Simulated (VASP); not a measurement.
# BaZrO3 (Pm-3m) in VASP: single point with r2SCAN

Aim: the single point of BaZrO3 with r2SCAN.

Program: VASP 6.6.1. These are calculated values, not measurements. Logs are shortened: lines on timing, memory, paths and dates and some standing lists are left out, and cuts for length are marked.

### Step 1. The cell of the first run

Symmetry: Pm-3m, No. 221, cubic system. The conventional cell has a = 4.227 Å, b = 4.227 Å, c = 4.227 Å, α = 90.00°, β = 90.00°, γ = 90.00°. Within 3.9 Å of Ba (site symmetry m-3m) lie 12 O at 2.99 Å and 8 Zr at 3.66 Å. Within 2.8 Å of O (site symmetry 4/mmm) lie 2 Zr at 2.11 Å. Zr (site symmetry m-3m) has 6 O at 2.11 Å within 2.8 Å.

### Step 2. Single point, r2SCAN

Contents of POSCAR:

```
BaZrO3
1.0
    4.2272125058      0.0000000000      0.0000000000
    0.0000000000      4.2272125058      0.0000000000
    0.0000000000      0.0000000000      4.2272125058
Ba O Zr
1 3 1
Direct
    0.0000000000      0.0000000000      0.0000000000
    0.5000000000      0.5000000000      0.0000000000
    0.0000000000      0.5000000000      0.5000000000
    0.5000000000      0.0000000000      0.5000000000
    0.5000000000      0.5000000000      0.5000000000
```

Contents of INCAR.step1:

```
SYSTEM = BaZrO3
PREC = Accurate ; ENCUT = 660
ISMEAR = 0 ; SIGMA = 0.02
LREAL = .False. ; LASPH = .True.
NELM = 120 ; NBANDS = 28
GGA = PE ; ALGO = Normal
EDIFF = 1E-5 ; LWAVE = .True.
LCHARG = .False. ; GGA_COMPAT = .False.
```

Contents of INCAR.step2:

```
SYSTEM = BaZrO3
PREC = Accurate ; ENCUT = 660
EDIFF = 1E-6 ; ISMEAR = 0
SIGMA = 0.02 ; LREAL = .False.
LASPH = .True. ; NELM = 120
ALGO = Normal ; ISIF = 2
LWAVE = .False. ; LCHARG = .False.
METAGGA = R2SCAN ; LMIXTAU = .True.
NBANDS = 28 ; ISTART = 1
GGA_COMPAT = .False.
```

Contents of KPOINTS:

```
regular mesh
0
Gamma
  6 6 6
  0 0 0
```

Potentials or basis: VASP PAW PBE potentials, release 64 (Ba_sv, O, Zr_sv).

Started as:

```
$ cat potpaw_PBE.64/Ba_sv/POTCAR potpaw_PBE.64/O/POTCAR potpaw_PBE.64/Zr_sv/POTCAR > POTCAR
$ cp INCAR.step1 INCAR
$ mpirun -np 1 vasp_std > vasp.out
$ cp INCAR.step2 INCAR
$ mpirun -np 1 vasp_std > vasp.out
```

OUTCAR:

```text
SYSTEM = BaZrO3
   PREC = Accurate
   ENCUT = 660
   EDIFF = 1E-6
   ISMEAR = 0
   LREAL = .False.
   LASPH = .True.
   NELM = 120
   ISIF = 2
   METAGGA = R2SCAN
   ISTART = 1

 ion  position               nearest neighbor table
   1  0.000  0.000  0.000-   2 2.99   3 2.99   4 2.99   3 2.99   4 2.99   2 2.99   3 2.99   3 2.99
                             2 2.99   4 2.99   4 2.99   2 2.99   5 3.66   5 3.66   5 3.66   5 3.66
   2  0.500  0.500  0.000-   5 2.11   5 2.11   1 2.99   1 2.99   1 2.99   1 2.99
   3  0.000  0.500  0.500-   5 2.11   5 2.11   1 2.99   1 2.99   1 2.99   1 2.99
   4  0.500  0.000  0.500-   5 2.11   5 2.11   1 2.99   1 2.99   1 2.99   1 2.99
   5  0.500  0.500  0.500-   2 2.11   3 2.11   4 2.11   2 2.11   4 2.11   3 2.11   1 3.66   1 3.66
                             1 3.66   1 3.66   1 3.66   1 3.66   1 3.66   1 3.66

  LATTYP: Found a simple cubic cell.
 ALAT       =     4.2272125058

  Lattice vectors:

 A1 = (   4.2272125058,   0.0000000000,   0.0000000000)
 A2 = (   0.0000000000,   4.2272125058,   0.0000000000)
 A3 = (   0.0000000000,   0.0000000000,   4.2272125058)

Analysis of symmetry for initial positions (statically):
=====================================================================
 Subroutine PRICEL returns:
 Original cell was already a primitive cell.

 Routine SETGRP: Setting up the symmetry group for a
 simple cubic supercell.

 Subroutine GETGRP returns: Found 48 space group operations
 (whereof 48 operations were pure point group operations)
 out of a pool of 48 trial point group operations.

The static configuration has the point symmetry O_h .

Analysis of symmetry for dynamics (positions and initial velocities):
=====================================================================
 Subroutine PRICEL returns:
 Original cell was already a primitive cell.

 Routine SETGRP: Setting up the symmetry group for a
 simple cubic supercell.

 Subroutine GETGRP returns: Found 48 space group operations
 (whereof 48 operations were pure point group operations)
 out of a pool of 48 trial point group operations.

The dynamic configuration has the point symmetry O_h .

 Subroutine INISYM returns: Found 48 space group operations
 (whereof 48 operations are pure point group operations),
 and found     1 'primitive' translations

----------------------------------------------------------------------------------------

                                     Primitive cell

  volume of cell :      75.5374

  direct lattice vectors                    reciprocal lattice vectors
     4.227212506  0.000000000  0.000000000     0.236562510  0.000000000  0.000000000
     0.000000000  4.227212506  0.000000000     0.000000000  0.236562510  0.000000000
     0.000000000  0.000000000  4.227212506     0.000000000  0.000000000  0.236562510

  length of vectors
     4.227212506  4.227212506  4.227212506     0.236562510  0.236562510  0.236562510

  position of ions in fractional coordinates (direct lattice)
     0.000000000  0.000000000  0.000000000
     0.500000000  0.500000000  0.000000000
     0.000000000  0.500000000  0.500000000
     0.500000000  0.000000000  0.500000000
     0.500000000  0.500000000  0.500000000

  ion indices of the primitive-cell ions
   primitive index   ion index
                 1           1
                 2           2
                 3           3
                 4           4
                 5           5

----------------------------------------------------------------------------------------

 KPOINTS: regular mesh

Automatic generation of k-mesh.
 Grid dimensions read from file:
 generate k-points for:    6    6    6

 Generating k-lattice:

  Cartesian coordinates                     Fractional coordinates (reciprocal lattice)
     0.039427085  0.000000000  0.000000000     0.166666667  0.000000000  0.000000000
     0.000000000  0.039427085  0.000000000     0.000000000  0.166666667  0.000000000
     0.000000000  0.000000000  0.039427085     0.000000000  0.000000000  0.166666667

  Length of vectors
     0.039427085  0.039427085  0.039427085

  Shift w.r.t. Gamma in fractional coordinates (k-lattice)
     0.000000000  0.000000000  0.000000000

 Subroutine IBZKPT returns following result:
 ===========================================

 Found     20 irreducible k-points:

 Following reciprocal coordinates:
            Coordinates               Weight
  0.000000  0.000000  0.000000      1.000000
  0.166667  0.000000  0.000000      6.000000
  0.333333  0.000000  0.000000      6.000000
  0.500000  0.000000  0.000000      3.000000
  0.166667  0.166667  0.000000     12.000000
  0.333333  0.166667  0.000000     24.000000
[... 12 lines left out ...]
  0.500000  0.500000  0.333333      6.000000
  0.500000  0.500000  0.500000      1.000000
   k-points           NKPTS =     20   k-points in BZ     NKDIM =     20   number of bands    NBANDS=     28
   number of dos      NEDOS =    301   number of ions     NIONS =      5
   total plane-waves  NPLWV =  46656
   dimension x,y,z NGX =    36 NGY =   36 NGZ =   36
   dimension x,y,z NGXF=    72 NGYF=   72 NGZF=   72
   ions per type =               1   3   1
   NGX,Y,Z   is equivalent  to a cutoff of  14.16, 14.16, 14.16 a.u.
   NGXF,Y,Z  is equivalent  to a cutoff of  28.32, 28.32, 28.32 a.u.
 SYSTEM =  BaZrO3
   PREC   = accura    normal or accurate (medium, high low for compatibility)
   ISTART =      1    job   : 0-new  1-cont  2-samecut
   ICHARG =      0    charge: 1-file 2-atom 10-const
   ISPIN  =      1    spin polarized calculation?
   LNONCOLLINEAR =      F non collinear calculations
   LSORBIT =      F    spin-orbit coupling
   LASPH  =      T    aspherical Exc in radial PAW
   ENCUT  =  660.0 eV  48.51 Ry    6.96 a.u.   8.85  8.85  8.85*2*pi/ulx,y,z
   NELM   =    120;   NELMIN=  2; NELMDL=  0     # of ELM steps
   EDIFF  = 0.1E-05   stopping-criterion for ELM
   LREAL  =      F    real-space projection
   EDIFFG = 0.1E-04   stopping-criterion for IOM
   NSW    =      0    number of steps for IOM
   IBRION =     -1    ionic relax: 0-MD 1-quasi-New 2-CG
   NFREE  =      0    steps in history (QN), initial steepest desc. (CG)
   ISIF   =      2    stress and relaxation
   ISYM   =      2    0-nonsym 1-usesym 2-fastsym
   POTIM  = 0.5000    time-step for ionic-motion
   TEBEG  =    0.0;   TEEND  =   0.0 temperature during run
   PSTRESS=    0.0 pullay stress
   NELECT =      40.0000    total number of electrons
   NUPDOWN=      -1.0000    fix difference up-down
   EMIN   =  10.00;   EMAX   =-10.00  energy-range for DOS
   EFERMI =   0.00;   METHOD = LEGACY
   ISMEAR =     0;   SIGMA  =   0.02  broadening in eV -4-tet -1-fermi 0-gaus
   EFERMI_NEDOS =   21; number of points for ismear=-14 and -15
   IALGO  =     38    algorithm
   IMIX   =      4    mixing-type and parameters
     AMIX     =   0.40;   BMIX     =  1.00
     AMIX_MAG =   1.60;   BMIX_MAG =  1.00
  volume/ion in A,a.u.               =      15.11       101.95
  Fermi-wavevector in a.u.,A,eV,Ry     =   1.324466  2.502877 23.867471  1.754210
  Thomas-Fermi vector in A             =   2.453998
   LORBIT       =      0    0 simple, 1 ext, 2 COOP (PROOUT), +10 PAW based schemes
   METAGGA = R2SCAN    functional components
   LHFCALC =     F    Hartree Fock is set to
   AEXX    =    0.0000 exact exchange contribution
   IVDW    =     0    specifies the selected vdW correction
   LEPSILON=     F    determine dielectric tensor
   LRPA    =     F    only Hartree local field effects (RPA)
 non-spin polarized calculation
 Gauss-broadening in eV      SIGMA  =   0.02
  energy-cutoff  :      660.00
  volume of cell :       75.54
 maximum number of plane-waves:      2945
 NGX is ok and might be reduce to    36
   NGX = 17   NGY = 17   NGZ = 17

 number of electron      40.0000022 magnetization

 Free energy of the ion-electron system (eV)
  ---------------------------------------------------
  ext. energy  EPLUGINS =         0.00000000
  ---------------------------------------------------
  free energy    TOTEN  =       -85.11910128 eV

  energy without entropy =      -85.11910128  energy(sigma->0) =      -85.11910128

 E-fermi :   3.3862     XC(G=0): -11.2506

 val. band max:        3.3023257117   @ k =   0.5000   0.5000   0.5000
 cond. band min:       6.9442687297   @ k =   0.0000   0.0000   0.0000
 fundamental gap:      3.6419430179
 Fermi energy:         3.3861584798

 k-point     1 :       0.0000    0.0000    0.0000
  band No.  band energies     occupation
      1     -45.3757      2.00000
      2     -22.7840      2.00000
      3     -22.7840      2.00000
      4     -22.7840      2.00000
      5     -22.7740      2.00000
      6     -13.9948      2.00000
[... 20 lines left out ...]
     27      11.0040      0.00000
     28      11.0040      0.00000

 k-point     2 :       0.1667    0.0000    0.0000
  band No.  band energies     occupation
      1     -45.3749      2.00000
      2     -22.9219      2.00000
      3     -22.7824      2.00000
      4     -22.7824      2.00000
      5     -22.6868      2.00000
      6     -13.9940      2.00000
[... 20 lines left out ...]
     27      11.0050      0.00000
     28      11.8565      0.00000

 k-point     3 :       0.3333    0.0000    0.0000
  band No.  band energies     occupation
      1     -45.3732      2.00000
      2     -23.0728      2.00000
      3     -22.7794      2.00000
      4     -22.7794      2.00000
      5     -22.6322      2.00000
      6     -14.0803      2.00000
[... 20 lines left out ...]
     27      11.4273      0.00000
     28      11.6691      0.00000

 k-point     4 :       0.5000    0.0000    0.0000
  band No.  band energies     occupation
      1     -45.3724      2.00000
      2     -23.1384      2.00000
      3     -22.7778      2.00000
      4     -22.7778      2.00000
      5     -22.6124      2.00000
      6     -14.1306      2.00000
[... 454 lines left out ...]
     27      12.0062      0.00000
     28      12.6886      0.00000

 k-point    19 :       0.5000    0.5000    0.3333
  band No.  band energies     occupation
      1     -45.3668      2.00000
      2     -23.0248      2.00000
      3     -23.0248      2.00000
      4     -22.9626      2.00000
      5     -22.6626      2.00000
      6     -13.1042      2.00000
[... 20 lines left out ...]
     27      12.2677      0.00000
     28      12.9978      0.00000

 k-point    20 :       0.5000    0.5000    0.5000
  band No.  band energies     occupation
      1     -45.3659      2.00000
      2     -23.0227      2.00000
      3     -23.0227      2.00000
      4     -23.0227      2.00000
      5     -22.6545      2.00000
      6     -12.8368      2.00000
[... 20 lines left out ...]
     27      12.8793      0.00000
     28      12.8793      0.00000

------------------------ aborting loop because EDIFF is reached ----------------------------------------

  FORCE on cell =-STRESS in cart. coord.  units (eV):
  Direction    XX          YY          ZZ          XY          YZ          ZX
  --------------------------------------------------------------------------------------
  -------------------------------------------------------------------------------------
  Total       -0.8345319     -0.8345319     -0.8345319      0.0000000      0.0000000     -0.0000000
  in kB      -17.7007348    -17.7007348    -17.7007348      0.0000000      0.0000000     -0.0000000
  external PRESSURE =     -17.7007348 kB  Pullay stress =       0.0000000 kB

 VOLUME and BASIS-vectors are now :
 -----------------------------------------------------------------------------
  energy-cutoff  :      660.00
  volume of cell :       75.54
      direct lattice vectors                 reciprocal lattice vectors
     4.227212506  0.000000000  0.000000000     0.236562510  0.000000000  0.000000000
     0.000000000  4.227212506  0.000000000     0.000000000  0.236562510  0.000000000
     0.000000000  0.000000000  4.227212506     0.000000000  0.000000000  0.236562510

 POSITION                                       TOTAL-FORCE (eV/Angst)
 -----------------------------------------------------------------------------------
      0.00000      0.00000      0.00000         0.000000      0.000000      0.000000
      2.11361      2.11361      0.00000         0.000000      0.000000      0.000000
      0.00000      2.11361      2.11361         0.000000      0.000000      0.000000
      2.11361      0.00000      2.11361         0.000000      0.000000      0.000000
      2.11361      2.11361      2.11361         0.000000      0.000000      0.000000
 -----------------------------------------------------------------------------------
    total drift:                                0.000000      0.000000      0.000000

  FREE ENERGIE OF THE ION-ELECTRON SYSTEM (eV)
  ---------------------------------------------------
  free  energy   TOTEN  =       -85.1191012796 eV

  energy  without entropy=      -85.1191012796  energy(sigma->0) =      -85.11910128
```

It took 2.6 min on 1 thread of Intel Xeon Platinum 8259CL at 2.50GHz (Skylake/Cascade Lake), shared host; peak memory 0.25 GiB.

Results:

| Item | Value |
| --- | --- |
| Free energy | -85.1191 eV |
| Pressure | -1.8 GPa |
| Band gap on the k mesh | 3.64 eV (least direct gap 3.91 eV) |

Caveat: the PAW data sets were made with another functional, which shifts forces and pressure a little; spin-orbit coupling is left out, which moves the levels of the heavy elements.
